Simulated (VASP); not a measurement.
Input of a VASP 6.6.1 run:

POSCAR

```
PbF2
1.0
    5.8916182408      0.0000000000      0.0000000000
    0.0000000000      2.9458159690      2.9458164277
    0.0000000000     -2.9458159690      2.9458164277
Pb F
2 4
Direct
    0.5000000000      0.9699092238      0.9699092238
    0.0000000000      0.4699092238      0.4699092238
    0.7500052183      0.9699224585      0.4699213178
    0.2499947817      0.4699213178      0.9699224585
    0.7499947817      0.4699224585      0.9699213178
    0.2500052183      0.9699213178      0.4699224585
```

File INCAR.step1:

```
  PREC = Accurate
  ENCUT = 520
  EDIFF = 1E-5
  ISMEAR = 0
  SIGMA = 0.01
  LREAL = F
  LASPH = T
  NELM = 60
  ALGO = Normal
  ISIF = 2
  LWAVE = T
  LCHARG = F
  GGA = PE
  NBANDS = 37
  KPAR = 4
```

The input INCAR.step2:

```
  PREC = Accurate
  ENCUT = 520
  EDIFF = 1E-6
  ISMEAR = 0
  SIGMA = 0.01
  LREAL = F
  LASPH = T
  NELM = 60
  ALGO = Normal
  ISIF = 2
  LWAVE = F
  LCHARG = F
  GGA = PE
  LHFCALC = T
  AEXX = 0.25
  PRECFOCK = Fast
  ISTART = 1
  NBANDS = 37
  KPAR = 4
```

KPOINTS

```
Automatic mesh
0
Gamma
  4 4 4
```

Potentials or basis: VASP PAW PBE potentials, release 64 (Pb_d, F).

Run with:

```bash
$ cat potpaw_PBE.64/Pb_d/POTCAR potpaw_PBE.64/F/POTCAR > POTCAR
$ cp INCAR.step1 INCAR
$ mpirun -np 4 vasp_std > vasp.out
$ cp INCAR.step2 INCAR
$ mpirun -np 4 vasp_std > vasp.out
```

**Question.** Predict the pressure.

**Answer.** 2.1 GPa.

**Question.** What does it give for the band gap on the k mesh?

**Answer.** 6.44 eV.

Caveat: the PAW data sets were made with another functional, which shifts forces and pressure a little; spin-orbit coupling is left out, which moves the levels of the heavy elements. A k mesh can miss the band edges.

The PBE0 single point behind this (6 atoms in its input) took 40 min of wall time on 4 MPI ranks of Intel Xeon Platinum 8488C (Sapphire Rapids). The host was shared with other jobs.
